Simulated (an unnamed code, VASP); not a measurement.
One calculation of BaTiO3, two programs

```xyz
5
Lattice="2.8631 1.6530 2.3563 -2.8631 1.6530 2.3563 0.0000 -3.3060 2.3563" Properties=species:S:1:pos:R:3 pbc="T T T"
Ba    0.0000    0.0000   -0.1650
Ti    0.0000    0.0000    3.6701
O     0.0000   -1.6179    4.6055
O    -1.4011    0.8089    4.6055
O     1.4011    0.8089    4.6055
```

Change from the starting cell: all Ba atoms moved +0.200 Å, as atom 1 towards its neighbour atom 2 (Ti) at 3.434 Å.

Alike in both runs: task single point; functional PBE; k mesh 6 × 6 × 6; occupations gaussian, width 0.05 eV; no spin polarisation.

|  | VASP | unnamed code |
| --- | --- | --- |
| version | VASP 6.6.1 | unnamed code |
| potentials or method | VASP PAW PBE potentials, release 64 (Ba_sv, Ti_sv, O_h) | scalar-relativistic, plane waves, PAW |
| plane-wave cutoff (eV) | 1340 | 420 |
| valence electrons in the cell | 40 | 40 |

|  | VASP | unnamed code | unnamed code less VASP |
| --- | --- | --- | --- |
| gap on the k mesh at the Fermi level (eV) | 2.55 | 2.60 | +0.050 |
| least direct gap on the mesh (eV) | 3.08 | 3.10 | +0.014 |
| pressure (GPa) | 1.8 | 0.4 | -1.33 |
| traceless stress, the component that is largest in VASP (GPa) | 0.88 | 0.89 | +0.007 |
| rms of the force components (eV/Å) | 0.341 | 0.319 | -0.0220 |

Atom by atom the forces differ by 0.032 eV/Å (rms over components).

Spin-orbit coupling is off throughout.

Time and hardware:

|  | VASP | unnamed code |
| --- | --- | --- |
| wall time | not given | 4.8 s |
| run on | 1 core | 1 thread |
| processor | Intel Xeon Platinum 8124M (Skylake/Cascade Lake) | Arm Neoverse V2 |
| launch command | `mpirun -np 1 vasp_std > vasp.out` | `dft run input.yaml --threads 1 --pin off --max-ram 2560MiB --backend cpu --events-out ev --progress --plain --runs-dir out` |

Each run was timed once on a shared host, so it is rough. A time includes anything else that the run computed. The unnamed code was a development build. These times show the scale of the cost.
